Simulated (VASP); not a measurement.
GaP: single point with PBE+D3(BJ)

The system is GaP, a slab with vacuum.

```
Ga P
1.0
     3.88110    0.00000    0.00000
    -1.94055    3.36113    0.00000
     0.00000    0.00000   18.29081
Ga P
2 2
Direct
  0.33333 0.66667 0.26764
  0.66667 0.33333 0.47296
  0.66667 0.33333 0.24603
  0.00000 0.00000 0.45134
```

This cell differs from its parent crystal: layers slid over each other.

```
Program                : VASP 6.6.1
Task                   : single point
Functional             : PBE
Dispersion             : D3(BJ)
Potentials or basis    : VASP PAW PBE potentials, release 64 (Ga_d, P)
Cutoff                 : 400 eV
k mesh                 : 9 × 9 × 1
Occupations            : gaussian, width 0.05 eV
Spin                   : no spin polarisation
Dipole correction      : yes
Further INCAR settings : ALGO = Normal; EDIFF = 1e-06; NBANDS = 26; NELMDL = -8
```

| Quantity | Value |
| --- | --- |
| Largest force | 0.076 eV/Å |
| Band gap on the k mesh | 1.41 eV (least direct gap 1.71 eV) |
| Dispersion energy per atom | -0.188 eV |

Forces in eV/Å, atoms in the order of the input:
```
Ga   0.000  0.000  0.076
Ga   0.000  0.000 -0.038
P    0.000  0.000 -0.005
P    0.000  0.000 -0.034
```

Levels at points of the mesh, in eV from the valence-band top:
```csv
k point,band 16,band 17,band 18,band 19,band 20,band 21
"(0.00, 0.00, 0.00)",-0.84,-0.30,-0.30,1.41,1.90,3.47
```

Run time: 59 s on 1 thread of Intel(R) Xeon(R) 6975P-C (Granite Rapids), with other jobs on the host, peak memory 0.31 GiB.

Caveat: the cell differs from its parent crystal (layers slid over each other).
